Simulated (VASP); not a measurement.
# Cl (Im-3m) in VASP: a series of runs, part 2 of 2

VASP 6.6.1.

### Step 3. Relaxation of cell and atoms, r2SCAN

This run uses another cell than the first one, of 20.57 Å³/atom.

Contents of POSCAR:

```
Cl
1.0
   -1.7261087985      1.7261087985      1.7261087985
    1.7261087985     -1.7261087985      1.7261087985
    1.7261087985      1.7261087985     -1.7261087985
Cl
1
Direct
    0.0000000000      0.0000000000      0.0000000000
```

Contents of INCAR.step1:

```
SYSTEM = Cl
ALGO     = Normal         ! electronic algorithm
EDIFF    = 1E-4           ! SCF threshold, eV
ENCUT    = 600            ! plane-wave cutoff, eV
GGA      = PE             ! functional
ISMEAR   = 0              ! smearing method
LASPH    = .TRUE.         ! aspherical terms in the spheres
LCHARG   = .FALSE.        ! write CHGCAR
LREAL    = .FALSE.        ! projectors in reciprocal space
LWAVE    = .TRUE.         ! write WAVECAR
NELM     = 60             ! most SCF steps
PREC     = Accurate       ! precision mode
SIGMA    = 0.1            ! smearing width, eV
```

Contents of INCAR.step2:

```
SYSTEM = Cl
ALGO     = Normal         ! electronic algorithm
EDIFF    = 1E-7           ! SCF threshold, eV
EDIFFG   = -0.01          ! ionic threshold
ENCUT    = 600            ! plane-wave cutoff, eV
IBRION   = 2              ! ionic algorithm
ISIF     = 3              ! what is computed and relaxed
ISMEAR   = 0              ! smearing method
ISTART   = 1            
LASPH    = .TRUE.         ! aspherical terms in the spheres
LCHARG   = .FALSE.        ! write CHGCAR
LMIXTAU  = .TRUE.       
LREAL    = .FALSE.        ! projectors in reciprocal space
LWAVE    = .FALSE.        ! write WAVECAR
METAGGA  = R2SCAN         ! meta-GGA
NELM     = 60             ! most SCF steps
NSW      = 100            ! ionic steps
PREC     = Accurate       ! precision mode
SIGMA    = 0.1            ! smearing width, eV
```

Contents of KPOINTS:

```
k-points
0
G
  22 22 22
  0 0 0
```

Potentials or basis: VASP PAW PBE potentials, release 64 (Cl).

Command:

```sh
$ cat potpaw_PBE.64/Cl/POTCAR > POTCAR
$ cp INCAR.step1 INCAR
$ mpirun -np 1 vasp_std > vasp.out
$ cp INCAR.step2 INCAR
$ mpirun -np 1 vasp_std > vasp.out
```

OUTCAR:

```text
SYSTEM = Cl
   EDIFF = 1E-7
   EDIFFG = -0.01
   ENCUT = 600
   IBRION = 2
   ISIF = 3
   ISMEAR = 0
   ISTART = 1
   LASPH = .TRUE.
   LREAL = .FALSE.
   METAGGA = R2SCAN
   NELM = 60
   NSW = 100
   PREC = Accurate

 ion  position               nearest neighbor table
   1  0.000  0.000  0.000-

  LATTYP: Found a body centered cubic cell.
 ALAT       =     3.4522175970

  Lattice vectors:

 A1 = (  -1.7261087985,   1.7261087985,   1.7261087985)
 A2 = (   1.7261087985,  -1.7261087985,   1.7261087985)
 A3 = (   1.7261087985,   1.7261087985,  -1.7261087985)

Analysis of symmetry for initial positions (statically):
=====================================================================
 Subroutine PRICEL returns:
 Original cell was already a primitive cell.

 Routine SETGRP: Setting up the symmetry group for a
 body centered cubic supercell.

 Subroutine GETGRP returns: Found 48 space group operations
 (whereof 48 operations were pure point group operations)
 out of a pool of 48 trial point group operations.

The static configuration has the point symmetry O_h .

Analysis of symmetry for dynamics (positions and initial velocities):
=====================================================================
 Subroutine PRICEL returns:
 Original cell was already a primitive cell.

 Routine SETGRP: Setting up the symmetry group for a
 body centered cubic supercell.

 Subroutine GETGRP returns: Found 48 space group operations
 (whereof 48 operations were pure point group operations)
 out of a pool of 48 trial point group operations.

The dynamic configuration has the point symmetry O_h .

 Subroutine INISYM returns: Found 48 space group operations
 (whereof 48 operations are pure point group operations),
 and found     1 'primitive' translations

[... 124 lines left out ...]
 non-spin polarized calculation
 Gauss-broadening in eV      SIGMA  =   0.10
  energy-cutoff  :      600.00
  volume of cell :       20.57
 maximum number of plane-waves:       703
   NGX = 11   NGY = 11   NGZ = 11

--------------------------------------- Ionic step        1  -------------------------------------------

 number of electron       7.0000000 magnetization

 Free energy of the ion-electron system (eV)
  ---------------------------------------------------
  ext. energy  EPLUGINS =         0.00000000
  ---------------------------------------------------
  free energy    TOTEN  =        -5.22043464 eV

  energy without entropy =       -5.20919331  energy(sigma->0) =       -5.21481397

------------------------ aborting loop because EDIFF is reached ----------------------------------------

  FORCE on cell =-STRESS in cart. coord.  units (eV):
  Direction    XX          YY          ZZ          XY          YZ          ZX
  --------------------------------------------------------------------------------------
  -------------------------------------------------------------------------------------
  Total        0.0386451      0.0386451      0.0386451      0.0000000      0.0000000     -0.0000000
  in kB        3.0098224      3.0098224      3.0098224      0.0000000      0.0000000     -0.0000000
  external PRESSURE =       3.0098224 kB  Pullay stress =       0.0000000 kB
[... 57 lines left out ...]
--------------------------------------- Ionic step        3  -------------------------------------------

 number of electron       6.9999999 magnetization

 Free energy of the ion-electron system (eV)
  ---------------------------------------------------
  ext. energy  EPLUGINS =         0.00000000
  ---------------------------------------------------
  free energy    TOTEN  =        -5.22057650 eV

  energy without entropy =       -5.20917247  energy(sigma->0) =       -5.21487448

 E-fermi :   1.7417     XC(G=0): -10.1675

 val. band max:        1.7317693788   @ k =  -0.1364   0.2273   0.0455
 cond. band min:       1.7462419490   @ k =  -0.4545   0.5000   0.0909
 fundamental gap:      0.0144725702
 Fermi energy:         1.7417051038

 k-point     1 :       0.0000    0.0000    0.0000
  band No.  band energies     occupation
      1     -14.4997      2.00000
      2       2.4511      0.00000
      3       2.4511      0.00000
      4       2.4511      0.00000
      5      12.7017      0.00000
      6      16.6389      0.00000
      7      16.6389      0.00000
[... 221 lines left out ...]
 k-point    24 :       0.1364    0.0909   -0.0000
  band No.  band energies     occupation
      1     -13.9749      2.00000
      2       0.4352      2.00000
      3       1.8892      0.03694
      4       2.2386      0.00000
      5      14.0481      0.00000
      6      15.3814      0.00000
      7      15.8108      0.00000

 [... further k-points ...]

------------------------ aborting loop because EDIFF is reached ----------------------------------------

  FORCE on cell =-STRESS in cart. coord.  units (eV):
  Direction    XX          YY          ZZ          XY          YZ          ZX
  --------------------------------------------------------------------------------------
  -------------------------------------------------------------------------------------
  Total       -0.0092618     -0.0092618     -0.0092618     -0.0000000      0.0000000     -0.0000000
  in kB       -0.7141959     -0.7141959     -0.7141959     -0.0000000      0.0000000     -0.0000000
  external PRESSURE =      -0.7141959 kB  Pullay stress =       0.0000000 kB
[... 16 lines left out ...]
  FREE ENERGIE OF THE ION-ELECTRON SYSTEM (eV)
  ---------------------------------------------------
  free  energy   TOTEN  =        -5.2205764964 eV

  energy  without entropy=       -5.2091724664  energy(sigma->0) =       -5.21487448

 reached required accuracy - stopping structural energy minimisation
```

OSZICAR.step1:

```text
N       E                     dE             d eps       ncg     rms          rms(c)
DAV:   1     0.243648494832E+02    0.24365E+02   -0.33173E+03  4655   0.858E+02
DAV:   2    -0.388130283302E+00   -0.24753E+02   -0.24480E+02  6559   0.125E+02
DAV:   3    -0.956709553183E+00   -0.56858E+00   -0.55954E+00  5495   0.221E+01
DAV:   4    -0.958532382730E+00   -0.18228E-02   -0.18222E-02  7987   0.140E+00
DAV:   5    -0.958533328758E+00   -0.94603E-06   -0.94588E-06  5726   0.232E-02    0.393E+00
DAV:   6    -0.959180791950E+00   -0.64746E-03   -0.73901E-04  7140   0.229E-01    0.239E+00
DAV:   7    -0.959854469351E+00   -0.67368E-03   -0.11652E-03  5663   0.310E-01    0.496E-02
DAV:   8    -0.959851535983E+00    0.29334E-05   -0.73752E-05  3451   0.645E-02
   1 F= -.95985154E+00 E0= -.95405155E+00  d E =-.116000E-01
```

Wall time 2.1 min (1 thread of Intel Xeon 8481C, shared host); peak memory 0.18 GiB.

Results:

* Free energy: -5.2206 eV
* Relaxed volume: 20.78 Å³/atom
* Relaxed cell: a = 3.000 Å, b = 3.000 Å, c = 3.000 Å, α = 109.47°, β = 109.47°, γ = 109.47°
* Space group after relaxing (to 0.1 Å): Im-3m (No. 229)
* Energy gained by relaxing: 0.1 meV/atom
* Ionic steps: 3
* Pressure after relaxing: -0.1 GPa
* Band gap on the k mesh: zero (an odd number of electrons rules out a gap without spin polarisation)

Step by step:
| step | energy change (eV) | largest force (eV/Å) | pressure (GPa) | volume (Å³) |
| --- | --- | --- | --- | --- |
| 1 | 0.0000 | 0.0000 | 0.30 | 20.57 |
| 2 | -0.0001 | 0.0000 | 0.11 | 20.69 |
| 3 | -0.0001 | 0.0000 | -0.07 | 20.78 |

Final structure:
```
CELL_PARAMETERS angstrom
-1.73184 1.73184 1.73184
1.73184 -1.73184 1.73184
1.73184 1.73184 -1.73184
ATOMIC_POSITIONS crystal
Cl 0.00000 0.00000 0.00000
```

Levels at points of the mesh, in eV from the Fermi level:
```tsv
k point	band 2	band 3	band 4	band 5	band 6	band 7
(0.00, 0.00, 0.00)	0.71	0.71	0.71	10.96	14.90	14.90
(0.50, 0.00, 0.00)	-4.76	-0.82	0.46	9.81	11.79	18.97
(0.50, 0.50, 0.50)	-2.68	-2.68	-2.68	8.31	8.31	22.48
```

Caveat: the PAW data sets were made with another functional, which shifts forces and pressure a little; an odd number of electrons without spin polarisation forces a metal; a magnetic or distorted state may lie lower.
